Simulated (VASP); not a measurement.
Input of a VASP 6.6.1 run:

Contents of INCAR:

```
  ALGO = Normal
  EDIFF = 1E-6
  EDIFFG = -0.04
  ENCUT = 600
  GGA = PE
  IBRION = 2
  ISIF = 3
  ISMEAR = 0
  LASPH = T
  LCHARG = F
  LREAL = F
  LWAVE = F
  NELM = 100
  NSW = 90
  PREC = Accurate
  SIGMA = 0.1
```

KPOINTS

```
k-points
0
Gamma
  6 6 4
```

File POSCAR:

```
CsNiSn
1.0
    3.6424131191      0.0000000000      0.0000000000
    0.0000000000      3.6424131191      0.0000000000
    0.0000000000      0.0000000000      7.2240847816
Cs Ni Sn
1 1 1
Direct
    0.0000000000      0.0000000000      0.0000000000
    0.5000000000      0.5000000000      0.5000000000
    0.0000000000      0.0000000000      0.5000000000
```

Potentials or basis: VASP PAW PBE potentials, release 64 (Cs_sv, Ni, Sn_d).

Command:

```bash
$ cat potpaw_PBE.64/Cs_sv/POTCAR potpaw_PBE.64/Ni/POTCAR potpaw_PBE.64/Sn_d/POTCAR > POTCAR
$ mpirun -np 1 vasp_std > vasp.out
```

Question: What does it give for the relaxed volume?

Answer: 32.11 Å³/atom.

Question: What does it give for the relaxed cell?

Answer: a = 3.636 Å, b = 3.636 Å, c = 7.284 Å, α = 90.00°, β = 90.00°, γ = 90.00°.

Question: Predict the band gap on the k mesh.

Answer: Zero (an odd number of electrons rules out a gap without spin polarisation).

Question: Predict the space group after relaxing (to 0.1 Å).

Answer: P4/mmm (No. 123).

Final structure:
```xyz
3
Lattice="3.6363 0.0000 0.0000 0.0000 3.6363 0.0000 0.0000 0.0000 7.2843" Properties=species:S:1:pos:R:3 pbc="T T T"
Cs    0.0000    0.0000    0.0000
Ni    1.8182    1.8182    3.6422
Sn    0.0000    0.0000    3.6422
```

Caveat: spin-orbit coupling is left out, which moves the levels of the heavy elements. Spin polarisation is off, so any magnetic state and its effect on volume and gap are missing.

Cost: the PBE cell relaxation behind this (3 atoms in its input) needed 63 s of wall time on one MPI rank of AMD EPYC 9R45 (Zen 5). The host was shared with other jobs, which can slow a run.
